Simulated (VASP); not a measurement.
# MgO2 (R-3m) in VASP: further runs, part 3 of 3

VASP 6.6.1.

### 5 Single point, PBEsol (strain +0.030 along x and y, +0.030 along z)

Input file INCAR:

```
SYSTEM = MgO2
  PREC = Accurate
  ENCUT = 520
  EDIFF = 1E-7
  ISMEAR = 0
  SIGMA = 0.05
  LREAL = .FALSE.
  LASPH = .TRUE.
  NELM = 80
  ALGO = Normal
  ISIF = 2
  LWAVE = .FALSE.
  LCHARG = .TRUE.
  GGA = PS
  LELF = .TRUE.
  LVHAR = .TRUE.
  NBANDS = 14
```

Input file KPOINTS:

```
regular mesh
0
G
  12 12 12
  0 0 0
```

Input file POSCAR:

```
MgO2
1.0
    1.6529038465      0.9543044807      3.5987982411
   -1.6529038465      0.9543044807      3.5987982411
    0.0000000000     -1.9086089614      3.5987982411
Mg O
1 2
Direct
    0.0000000000      0.0000000000      0.0000000000
    0.4287860000      0.4287860000      0.4287860000
    0.5712140000      0.5712140000      0.5712140000
```

Potentials or basis: VASP PAW PBE potentials, release 64 (Mg, O).

Started as:

```sh
$ cat potpaw_PBE.64/Mg/POTCAR potpaw_PBE.64/O/POTCAR > POTCAR
$ mpirun -np 1 vasp_std > vasp.out
```

OUTCAR:

```text
SYSTEM = MgO2
   PREC = Accurate
   ENCUT = 520
   EDIFF = 1E-7
   ISMEAR = 0
   LREAL = .FALSE.
   LASPH = .TRUE.
   NELM = 80
   ISIF = 2
   GGA = PS

 ion  position               nearest neighbor table
   1  0.000  0.000  0.000-   3 2.17   2 2.17   3 2.17   3 2.17   2 2.17   2 2.17
   2  0.429  0.429  0.429-   3 1.54   1 2.17   1 2.17   1 2.17
   3  0.571  0.571  0.571-   2 1.54   1 2.17   1 2.17   1 2.17

  LATTYP: Found a trigonal (rhomboedric) cell.
 ALAT       =     4.0735901792
 COS(alpha) =     0.6707160928

  Lattice vectors:

[... 599 lines left out ...]
  FORCE on cell =-STRESS in cart. coord.  units (eV):
  Direction    XX          YY          ZZ          XY          YZ          ZX
  --------------------------------------------------------------------------------------
  -------------------------------------------------------------------------------------
  Total       -2.4086448     -2.4086448     -4.0193118      0.0000000      0.0000000      0.0000000
  in kB     -113.3026407   -113.3026407   -189.0684120      0.0000000      0.0000000      0.0000000
  external PRESSURE =    -138.5578978 kB  Pullay stress =       0.0000000 kB

 VOLUME and BASIS-vectors are now :
 -----------------------------------------------------------------------------
  energy-cutoff  :      520.00
  volume of cell :       34.06
      direct lattice vectors                 reciprocal lattice vectors
     1.652903847  0.954304481  3.598798241     0.302497935  0.174647264  0.092623512
    -1.652903847  0.954304481  3.598798241    -0.302497935  0.174647264  0.092623512
     0.000000000 -1.908608961  3.598798241     0.000000000 -0.349294528  0.092623512

 POSITION                                       TOTAL-FORCE (eV/Angst)
 -----------------------------------------------------------------------------------
      0.00000      0.00000      0.00000         0.000000     -0.000000     -0.000000
      0.00000      0.00000      4.62934         0.000000      0.000000      0.513425
      0.00000      0.00000      6.16705         0.000000      0.000000     -0.513425
 -----------------------------------------------------------------------------------
    total drift:                                0.000000     -0.000000      0.000000

  FREE ENERGIE OF THE ION-ELECTRON SYSTEM (eV)
  ---------------------------------------------------
  free  energy   TOTEN  =       -17.0342675169 eV

  energy  without entropy=      -17.0342675169  energy(sigma->0) =      -17.03426752
```

OSZICAR:

```text
N       E                     dE             d eps       ncg     rms          rms(c)
DAV:   1     0.463515483656E+02    0.46352E+02   -0.74558E+03  5788   0.901E+02
DAV:   2    -0.157183590270E+02   -0.62070E+02   -0.57762E+02  6914   0.188E+02
DAV:   3    -0.182539209255E+02   -0.25356E+01   -0.25286E+01  6306   0.375E+01
DAV:   4    -0.182642681752E+02   -0.10347E-01   -0.10347E-01  6324   0.274E+00
DAV:   5    -0.182643214882E+02   -0.53313E-04   -0.53313E-04  6198   0.188E-01    0.791E+00
DAV:   6    -0.171551606447E+02    0.11092E+01   -0.17096E+00  5562   0.107E+01    0.349E+00
DAV:   7    -0.170455695057E+02    0.10959E+00   -0.12830E-01  5712   0.307E+00    0.168E+00
DAV:   8    -0.170334404281E+02    0.12129E-01   -0.55023E-02  5616   0.218E+00    0.227E-01
DAV:   9    -0.170341735390E+02   -0.73311E-03   -0.10092E-02  6312   0.716E-01    0.915E-02
DAV:  10    -0.170342395084E+02   -0.65969E-04   -0.63109E-04  5754   0.227E-01    0.430E-02
DAV:  11    -0.170342649298E+02   -0.25421E-04   -0.10176E-04  5700   0.805E-02    0.638E-03
DAV:  12    -0.170342670801E+02   -0.21503E-05   -0.35189E-06  6498   0.147E-02    0.246E-03
DAV:  13    -0.170342675068E+02   -0.42670E-06   -0.35864E-07  5580   0.482E-03    0.634E-04
DAV:  14    -0.170342675169E+02   -0.10107E-07   -0.46605E-08  5090   0.182E-03
   1 F= -.17034268E+02 E0= -.17034268E+02  d E =-.784472E-21
```

stdout:

```text
POSCAR found type information on POSCAR MgO
 POSCAR found :  2 types and       3 ions
 scaLAPACK will be used
 -----------------------------------------------------------------------------
|                                                                             |
|                                                                             |
|     You enforced a specific xc type in the INCAR file but a different       |
|     I HOPE YOU KNOW WHAT YOU ARE DOING!                                     |
|                                                                             |
 -----------------------------------------------------------------------------

 LDA part: xc-table for (Slater+PW92), standard interpolation
 POSCAR, INCAR and KPOINTS ok, starting setup
 FFT: planning ... GRIDC
 FFT: planning ... GRID_SOFT
 FFT: planning ... GRID
 WAVECAR not read
 entering main loop
```

Run time: 94 s. Hardware: 1 thread of Intel Xeon Platinum 8488C (Sapphire Rapids), shared host; peak memory 0.22 GiB.

What came out:

```
Free energy            : -17.0343 eV
Pressure               : -13.9 GPa
Largest force          : 0.513 eV/Å
Band gap on the k mesh : 1.71 eV
```

Forces on the atoms (eV/Å):
```
Mg   0.000  0.000  0.000
O    0.000  0.000  0.513
O    0.000  0.000 -0.513
```

Stress tensor (GPa, compression positive):
```
-11.33   0.00   0.00
  0.00 -11.33   0.00
  0.00   0.00 -18.91
```

Levels at points of the mesh, in eV from the valence-band top:
```tsv
k point	band 5	band 6	band 7	band 8	band 9	band 10
(0.00, 0.00, 0.00)	-2.99	-0.70	-0.70	4.14	4.32	11.28
(0.50, 0.00, 0.00)	-3.27	-1.14	-1.02	3.67	8.19	9.38
(0.50, 0.50, 0.00)	-3.91	-2.00	-0.09	2.99	7.56	10.39
(0.50, 0.50, 0.50)	-3.44	0.00	0.00	1.71	4.85	8.47
```

Caveat: the cell differs from its parent crystal (strain +0.030 along x and y, +0.030 along z); the stress differs along the axes, from -19 to -11 GPa; the PAW data sets were made with another functional, which shifts forces and pressure a little.

### 6 Single point, PBEsol (strain -0.015 along x and y, +0.015 along z)

Input file INCAR:

```
SYSTEM = MgO2
ALGO     = Normal         ! electronic algorithm
EDIFF    = 1E-6           ! SCF threshold, eV
ENCUT    = 840            ! plane-wave cutoff, eV
GGA      = PS             ! functional
GGA_COMPAT= .False.      
ISIF     = 2              ! what is computed and relaxed
ISMEAR   = 0              ! smearing method
LASPH    = .True.         ! aspherical terms in the spheres
LCHARG   = .False.        ! write CHGCAR
LREAL    = .False.        ! projectors in reciprocal space
LWAVE    = .False.        ! write WAVECAR
NBANDS   = 18             ! bands
NELM     = 120            ! most SCF steps
PREC     = Accurate       ! precision mode
SIGMA    = 0.05           ! smearing width, eV
```

Input file KPOINTS:

```
k-points
0
Gamma
  12 12 12
  0 0 0
```

Input file POSCAR:

```
MgO2
1.0
    1.5806896008      0.9126115665      3.5463885580
   -1.5806896008      0.9126115665      3.5463885580
    0.0000000000     -1.8252231330      3.5463885580
Mg O
1 2
Direct
    0.0000000000      0.0000000000      0.0000000000
    0.4287860000      0.4287860000      0.4287860000
    0.5712140000      0.5712140000      0.5712140000
```

Potentials or basis: VASP PAW PBE potentials, release 64 (Mg_sv, O).

Started as:

```sh
$ cat potpaw_PBE.64/Mg_sv/POTCAR potpaw_PBE.64/O/POTCAR > POTCAR
$ mpirun -np 1 vasp_std > vasp.out
```

OUTCAR:

```text
SYSTEM = MgO2
   EDIFF = 1E-6
   ENCUT = 840
   GGA = PS
   ISIF = 2
   ISMEAR = 0
   LASPH = .True.
   LREAL = .False.
   NELM = 120
   PREC = Accurate

 ion  position               nearest neighbor table
   1  0.000  0.000  0.000-   3 2.09   2 2.09   3 2.09   3 2.09   2 2.09   2 2.09
   2  0.429  0.429  0.429-   3 1.52   1 2.09   1 2.09   1 2.09
   3  0.571  0.571  0.571-   2 1.52   1 2.09   1 2.09   1 2.09

  LATTYP: Found a trigonal (rhomboedric) cell.
 ALAT       =     3.9885224444
 COS(alpha) =     0.6858774551

  Lattice vectors:

 A1 = (   1.5806896008,   0.9126115665,   3.5463885580)
 A2 = (  -1.5806896008,   0.9126115665,   3.5463885580)
 A3 = (   0.0000000000,  -1.8252231330,   3.5463885580)

Analysis of symmetry for initial positions (statically):
=====================================================================
 Subroutine PRICEL returns:
 Original cell was already a primitive cell.

 Routine SETGRP: Setting up the symmetry group for a
 trigonal (rhombohedral) supercell.

 Subroutine GETGRP returns: Found 12 space group operations
 (whereof 12 operations were pure point group operations)
[... 166 lines left out ...]

 E-fermi :   2.7607     XC(G=0): -10.7130

 val. band max:        2.4095654165   @ k =   0.5000   0.5000   0.5000
 cond. band min:       4.2729176092   @ k =   0.5000   0.5000   0.5000
 fundamental gap:      1.8633521927
 Fermi energy:         2.7606745778

 k-point     1 :       0.0000    0.0000    0.0000
  band No.  band energies     occupation
      1     -70.5134      2.00000
      2     -37.4714      2.00000
      3     -37.4575      2.00000
      4     -37.4575      2.00000
      5     -18.6138      2.00000
      6     -12.1911      2.00000
[... 481 lines left out ...]
      5     -17.9999      2.00000
      6     -12.5070      2.00000
[... 10 lines left out ...]
     17      16.8275      0.00000
     18      19.9612      0.00000

 [... further k-points ...]

------------------------ aborting loop because EDIFF is reached ----------------------------------------

  FORCE on cell =-STRESS in cart. coord.  units (eV):
  Direction    XX          YY          ZZ          XY          YZ          ZX
  --------------------------------------------------------------------------------------
  -------------------------------------------------------------------------------------
  Total        0.0447390      0.0447390     -2.4474618      0.0000000      0.0000000      0.0000000
  in kB        2.3352130      2.3352130   -127.7486645      0.0000000      0.0000000      0.0000000
  external PRESSURE =     -41.0260795 kB  Pullay stress =       0.0000000 kB

 VOLUME and BASIS-vectors are now :
 -----------------------------------------------------------------------------
  energy-cutoff  :      840.00
  volume of cell :       30.70
      direct lattice vectors                 reciprocal lattice vectors
     1.580689601  0.912611566  3.546388558     0.316317637  0.182626073  0.093992333
    -1.580689601  0.912611566  3.546388558    -0.316317637  0.182626073  0.093992333
     0.000000000 -1.825223133  3.546388558     0.000000000 -0.365252146  0.093992333

 POSITION                                       TOTAL-FORCE (eV/Angst)
 -----------------------------------------------------------------------------------
      0.00000      0.00000      0.00000         0.000000      0.000000     -0.000000
      0.00000      0.00000      4.56193        -0.000000     -0.000000      0.730112
      0.00000      0.00000      6.07724        -0.000000      0.000000     -0.730112
 -----------------------------------------------------------------------------------
    total drift:                                0.000000     -0.000000      0.000000

  FREE ENERGIE OF THE ION-ELECTRON SYSTEM (eV)
  ---------------------------------------------------
  free  energy   TOTEN  =       -17.1665611428 eV

  energy  without entropy=      -17.1665611428  energy(sigma->0) =      -17.16656114
```

stdout:

```text
POSCAR found type information on POSCAR MgO
 POSCAR found :  2 types and       3 ions
 scaLAPACK will be used
 -----------------------------------------------------------------------------
|                                                                             |
|                                                                             |
|     You enforced a specific xc type in the INCAR file but a different       |
|     I HOPE YOU KNOW WHAT YOU ARE DOING!                                     |
|                                                                             |
 -----------------------------------------------------------------------------

 LDA part: xc-table for (Slater+PW92), standard interpolation
 POSCAR, INCAR and KPOINTS ok, starting setup
 FFT: planning ... GRIDC
 FFT: planning ... GRID_SOFT
 FFT: planning ... GRID
 WAVECAR not read
 entering main loop
```

Wall time 3.3 min (1 thread of Intel Xeon Platinum 8259CL at 2.50GHz (Skylake/Cascade Lake), shared host); peak memory 0.37 GiB.

What came out:

```yaml
Free_energy: -17.1666 eV
Pressure: -4.1 GPa
Largest_force: 0.730 eV/Å
Band_gap_on_the_k_mesh: 1.86 eV
```

Forces on the atoms (eV/Å):
```
Mg   0.000  0.000  0.000
O    0.000  0.000  0.730
O    0.000  0.000 -0.730
```

Caveat: the cell differs from its parent crystal (strain -0.015 along x and y, +0.015 along z); the stress differs along the axes, from -13 to 0 GPa; the PAW data sets were made with another functional, which shifts forces and pressure a little.

### 7 Single point, PBEsol (strain -0.030 along x and y, -0.015 along z)

Input file INCAR:

```
PREC = Accurate
ENCUT = 840
EDIFF = 1E-6
ISMEAR = 0
SIGMA = 0.05
LREAL = F
LASPH = T
NELM = 120
ALGO = Normal
ISIF = 2
LWAVE = F
LCHARG = F
GGA = PS
NBANDS = 18
GGA_COMPAT = F
```

Input file KPOINTS:

```
regular mesh
0
Gamma
  12 12 12
```

Input file POSCAR:

```
MgO2
1.0
    1.5566181855      0.8987139284      3.4415691918
   -1.5566181855      0.8987139284      3.4415691918
    0.0000000000     -1.7974278569      3.4415691918
Mg O
1 2
Direct
    0.0000000000      0.0000000000      0.0000000000
    0.4287860000      0.4287860000      0.4287860000
    0.5712140000      0.5712140000      0.5712140000
```

Potentials or basis: VASP PAW PBE potentials, release 64 (Mg_sv, O).

Started as:

```sh
$ cat potpaw_PBE.64/Mg_sv/POTCAR potpaw_PBE.64/O/POTCAR > POTCAR
$ mpirun -np 1 vasp_std > vasp.out
```

OUTCAR:

```text
PREC = Accurate
   ENCUT = 840
   EDIFF = 1E-6
   ISMEAR = 0
   LREAL = F
   LASPH = T
   NELM = 120
   ISIF = 2
   GGA = PS

 ion  position               nearest neighbor table
   1  0.000  0.000  0.000-   3 2.05   2 2.05   3 2.05   3 2.05   2 2.05   2 2.05
   2  0.429  0.429  0.429-   3 1.47   1 2.05   1 2.05   1 2.05
   3  0.571  0.571  0.571-   2 1.47   1 2.05   1 2.05   1 2.05

  LATTYP: Found a trigonal (rhomboedric) cell.
 ALAT       =     3.8826724562
 COS(alpha) =     0.6785357473
[... 698 lines left out ...]

  FORCE on cell =-STRESS in cart. coord.  units (eV):
  Direction    XX          YY          ZZ          XY          YZ          ZX
  --------------------------------------------------------------------------------------
  -------------------------------------------------------------------------------------
  Total        1.1192688      1.1192688      0.6903809      0.0000000     -0.0000000      0.0000000
  in kB       62.0774216     62.0774216     38.2902320      0.0000000     -0.0000000      0.0000000
  external PRESSURE =      54.1483584 kB  Pullay stress =       0.0000000 kB

 VOLUME and BASIS-vectors are now :
 -----------------------------------------------------------------------------
  energy-cutoff  :      840.00
  volume of cell :       28.89
      direct lattice vectors                 reciprocal lattice vectors
     1.556618186  0.898713928  3.441569192     0.321209147  0.185450188  0.096855043
    -1.556618186  0.898713928  3.441569192    -0.321209147  0.185450188  0.096855043
     0.000000000 -1.797427857  3.441569192     0.000000000 -0.370900375  0.096855043

 POSITION                                       TOTAL-FORCE (eV/Angst)
 -----------------------------------------------------------------------------------
      0.00000      0.00000      0.00000        -0.000000      0.000000     -0.000000
      0.00000     -0.00000      4.42709         0.000000     -0.000000      0.186755
      0.00000     -0.00000      5.89762         0.000000      0.000000     -0.186755
 -----------------------------------------------------------------------------------
    total drift:                                0.000000     -0.000000      0.000000

  FREE ENERGIE OF THE ION-ELECTRON SYSTEM (eV)
  ---------------------------------------------------
  free  energy   TOTEN  =       -17.1729990031 eV

  energy  without entropy=      -17.1729990031  energy(sigma->0) =      -17.17299900
```

OSZICAR:

```text
N       E                     dE             d eps       ncg     rms          rms(c)
DAV:   1     0.227819372078E+03    0.22782E+03   -0.18323E+04  6804   0.194E+03
DAV:   2    -0.857351886716E+01   -0.23639E+03   -0.22993E+03  8012   0.461E+02
DAV:   3    -0.183241919114E+02   -0.97507E+01   -0.96974E+01  9276   0.911E+01
DAV:   4    -0.185051901207E+02   -0.18100E+00   -0.18083E+00  8190   0.117E+01
DAV:   5    -0.185092638069E+02   -0.40737E-02   -0.40736E-02  8062   0.135E+00    0.932E+00
DAV:   6    -0.173235033421E+02    0.11858E+01   -0.21615E+00  7362   0.106E+01    0.421E+00
DAV:   7    -0.171832784484E+02    0.14022E+00   -0.28415E-01  8660   0.423E+00    0.173E+00
DAV:   8    -0.171724783726E+02    0.10800E-01   -0.50493E-02  7160   0.201E+00    0.248E-01
DAV:   9    -0.171729501746E+02   -0.47180E-03   -0.70647E-03  8532   0.591E-01    0.111E-01
DAV:  10    -0.171729621526E+02   -0.11978E-04   -0.78319E-04  7270   0.230E-01    0.321E-02
DAV:  11    -0.171729965268E+02   -0.34374E-04   -0.64448E-05  7336   0.636E-02    0.826E-03
DAV:  12    -0.171729986827E+02   -0.21559E-05   -0.49650E-06  8888   0.164E-02    0.223E-03
DAV:  13    -0.171729990031E+02   -0.32038E-06   -0.41667E-07  5668   0.562E-03
   1 F= -.17172999E+02 E0= -.17172999E+02  d E =-.271764E-28
```

stdout:

```text
POSCAR found type information on POSCAR MgO
 POSCAR found :  2 types and       3 ions
 scaLAPACK will be used
 -----------------------------------------------------------------------------
|                                                                             |
|                                                                             |
|     You enforced a specific xc type in the INCAR file but a different       |
|     I HOPE YOU KNOW WHAT YOU ARE DOING!                                     |
|                                                                             |
 -----------------------------------------------------------------------------

 LDA part: xc-table for (Slater+PW92), standard interpolation
 POSCAR, INCAR and KPOINTS ok, starting setup
 FFT: planning ... GRIDC
 FFT: planning ... GRID_SOFT
 FFT: planning ... GRID
 WAVECAR not read
 entering main loop
```

Run time: 4.4 min. Hardware: 1 thread of Intel Xeon Platinum 8259CL at 2.50GHz (Skylake/Cascade Lake), shared host; peak memory 0.35 GiB.

What came out:

```
Free energy            : -17.1730 eV
Pressure               : 5.4 GPa
Largest force          : 0.187 eV/Å
Band gap on the k mesh : 2.44 eV
```

Forces in eV/Å, atoms in the order of the input:
```
Mg   0.000  0.000  0.000
O    0.000  0.000  0.187
O    0.000  0.000 -0.187
```

Caveat: the cell differs from its parent crystal (strain -0.030 along x and y, -0.015 along z); the cell stands under pressure; the PAW data sets were made with another functional, which shifts forces and pressure a little.

### 8 Overview

| potentials or basis | cell | cutoff (eV) | gap on the mesh (eV) | pressure (GPa) | largest force (eV/Å) |
| --- | --- | --- | --- | --- | --- |
| VASP PAW PBE potentials, release 64 (Mg, O) | a = 3.981 Å, angles 49.1°, 3 atoms | 520 | 2.26 | -9.8 | 0.20 |
| VASP PAW PBE potentials, release 64 (Mg, O) | a = 4.061 Å, angles 47.3°, 3 atoms | 520 | 1.67 | -11.9 | 0.64 |
| VASP PAW PBE potentials, release 64 (Mg, O) | a = 4.027 Å, angles 48.5°, 3 atoms | 520 | 1.98 | -12.0 | 0.19 |
| VASP PAW PBE potentials, release 64 (Mg, O) | a = 4.074 Å, angles 47.9°, 3 atoms | 520 | 1.71 | -13.9 | 0.51 |
| VASP PAW PBE potentials, release 64 (Mg_sv, O) | a = 3.989 Å, angles 46.7°, 3 atoms | 840 | 1.86 | -4.1 | 0.73 |
| VASP PAW PBE potentials, release 64 (Mg_sv, O) | a = 3.883 Å, angles 47.3°, 3 atoms | 840 | 2.44 | 5.4 | 0.19 |

Alike in all rows: task single point; level PBEsol; no spin polarisation; k mesh 12 × 12 × 12; smearing gaussian 0.05 eV.

Caveats: the PAW data sets were made with another functional, which shifts forces and pressure a little; the cell stands under tension (at least some runs); the stress differs along the axes, from -19 to -8 GPa (at least some runs); the stress differs along the axes, from -19 to -11 GPa (at least some runs); the stress differs along the axes, from -13 to 0 GPa (at least some runs); the cell stands under pressure (at least some runs).

Absolute energies hang on the potentials; compare differences alone.
